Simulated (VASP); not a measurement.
## Al3Ni3F: single point with PBEsol

The system is Al3Ni3F, a slab with vacuum.

```
Ni Al F
1.0
     2.86217    0.00000    0.00000
     0.00000    2.86217    0.00000
     0.00000    0.00000   26.15541
Ni Al F
3 3 1
Cartesian
  1.4311 1.4311 8.5000
  1.4311 1.4311 11.3622
  1.4311 1.4311 14.1820
  0.0000 0.0000 9.9311
  0.0000 0.0000 12.7642
  0.0000 0.0000 15.6245
  0.0000 0.0000 17.2592
```

| Item | Value |
| --- | --- |
| Program | VASP 6.6.1 |
| Task | single point |
| Functional | PBEsol |
| Potentials or basis | VASP PAW PBE potentials, release 64 (Ni, Al, F) |
| Cutoff | 520 eV |
| k mesh | 10 × 10 × 1 |
| Occupations | gaussian, width 0.1 eV |
| Spin | no spin polarisation |

```json
{"Largest force": "1.072 eV/Å", "Band gap on the k mesh": "zero (band 23 reaches -0.34 eV, above the bottom of band 24 at -1.62 eV)"}
```

Forces in eV/Å, atoms in the order of the input:
```
Ni   0.000  0.000  0.726
Ni   0.000  0.000  0.334
Ni   0.000  0.000  0.003
Al   0.000  0.000 -1.072
Al   0.000  0.000  0.000
Al   0.000  0.000 -0.217
F    0.000  0.000  0.226
```

Levels at points of the mesh, in eV from the Fermi level:
```tsv
k point	band 20	band 21	band 22	band 23	band 24	band 25	band 26	band 27
(0.00, 0.00, 0.00)	-0.86	-0.86	-0.64	-0.53	0.56	2.83	4.80	5.61
(0.50, 0.00, 0.00)	-1.06	-0.75	-0.73	-0.72	-0.55	-0.17	2.22	2.93
(0.50, 0.50, 0.00)	-0.82	-0.15	0.27	0.27	1.60	2.11	2.53	2.53
```

Wall time 10 min on 1 thread of Intel Xeon 8259CL, with other jobs on the host, peak memory 0.4 GiB.

Caveat: the PAW data sets were made with another functional, which shifts forces and pressure a little; the run has no spin polarisation. Spin polarisation is off, so any magnetic state and its effect on volume and gap are missing.
